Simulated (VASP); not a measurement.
Write the native input for VASP 6.6.1 that does the following.

```
Task                   : single point
Functional             : r2SCAN
Potentials or basis    : VASP PAW PBE potentials, release 64 (Al)
Cutoff                 : 550 eV
k mesh                 : 15 × 15 × 15
Occupations            : fermi-dirac, width 0.05 eV
Spin                   : no spin polarisation
Dipole correction      : no
Further INCAR settings : ALGO = Normal; EDIFF = 1e-06; NBANDS = 8
```

Crystal: Al.

```
CELL_PARAMETERS angstrom
2.68479 0.00000 0.00000
0.00000 2.68479 0.00000
0.00000 0.00000 2.68479
ATOMIC_POSITIONS crystal
Al 0.00000 0.00000 0.00000
```

This cell differs from its parent crystal: functional r2scan, volume scaled by 0.96.

These files were run (other wordings do the same):

POSCAR

```
Al
1.0
    2.6847885020      0.0000000000      0.0000000000
    0.0000000000      2.6847885020      0.0000000000
    0.0000000000      0.0000000000      2.6847885020
Al
1
Direct
    0.0000000000      0.0000000000      0.0000000000
```

INCAR.step1

```
SYSTEM = Al
  ALGO = Normal
  EDIFF = 1E-5
  ENCUT = 550
  GGA = PE
  GGA_COMPAT = .FALSE.
  ISMEAR = -1
  LASPH = .TRUE.
  LCHARG = .FALSE.
  LREAL = .FALSE.
  LWAVE = .TRUE.
  NBANDS = 8
  NELM = 120
  PREC = Accurate
  SIGMA = 0.05
```

INCAR.step2

```
SYSTEM = Al
  ALGO = Normal
  EDIFF = 1E-6
  ENCUT = 550
  GGA_COMPAT = .FALSE.
  ISIF = 2
  ISMEAR = -1
  ISTART = 1
  LASPH = .TRUE.
  LCHARG = .FALSE.
  LMIXTAU = .TRUE.
  LREAL = .FALSE.
  LWAVE = .FALSE.
  METAGGA = R2SCAN
  NBANDS = 8
  NELM = 120
  PREC = Accurate
  SIGMA = 0.05
```

KPOINTS

```
k-points
0
G
  15 15 15
  0 0 0
```

Potentials or basis: VASP PAW PBE potentials, release 64 (Al).

The run is started by

```console
$ cat potpaw_PBE.64/Al/POTCAR > POTCAR
$ cp INCAR.step1 INCAR
$ mpirun -np 1 vasp_std > vasp.out
$ cp INCAR.step2 INCAR
$ mpirun -np 1 vasp_std > vasp.out
```

It gave:

```
Pressure : 1.5 GPa
```

Caveat: the PAW data sets were made with another functional, which shifts forces and pressure a little.

It took 63 s on 1 thread of Intel Xeon 8259CL, on a shared host, peak memory 0.14 GiB.
